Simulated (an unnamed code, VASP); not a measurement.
# One calculation of Ge, two programs

```
Ge
1.0
     0.00000    2.10086    2.10086
     2.10086    0.00000    2.10086
     2.10086    2.10086    0.00000
Ge
1
Cartesian
  0.0000 0.0000 0.0000
```

Alike in both runs: task single point; functional PBE; k mesh 14 × 14 × 14; no spin polarisation.

|  | VASP | unnamed code |
| --- | --- | --- |
| version | VASP 6.6.1 | unnamed code |
| potentials or method | VASP PAW PBE potentials, release 64 (Ge_d) | PAW plane waves |
| plane-wave cutoff (eV) | 500 | 420 |
| occupations | fermi-dirac, width 0.1 eV | fermi-dirac |
| valence electrons in the cell | 14 | 14 |

The unnamed code gave:

| Quantity | Value |
| --- | --- |
| pressure (GPa) | 4.0 |

Problem. Estimate VASP's values.

Solution. Pressure (GPa): 3.8.

Time and hardware:

- unnamed code: 3.2 s of wall time on 1 thread of an Intel Xeon Platinum 8488C (Sapphire Rapids), started by `dft run input.yaml --threads 1 --pin off --max-ram 2560MiB --backend cpu --events-out ev --progress --plain --runs-dir out`.

Each time is that of a single run on a host shared with other jobs, which can slow it. A run may also have computed things that aren't shown. The unnamed code was a development build. These times show the scale of the cost.
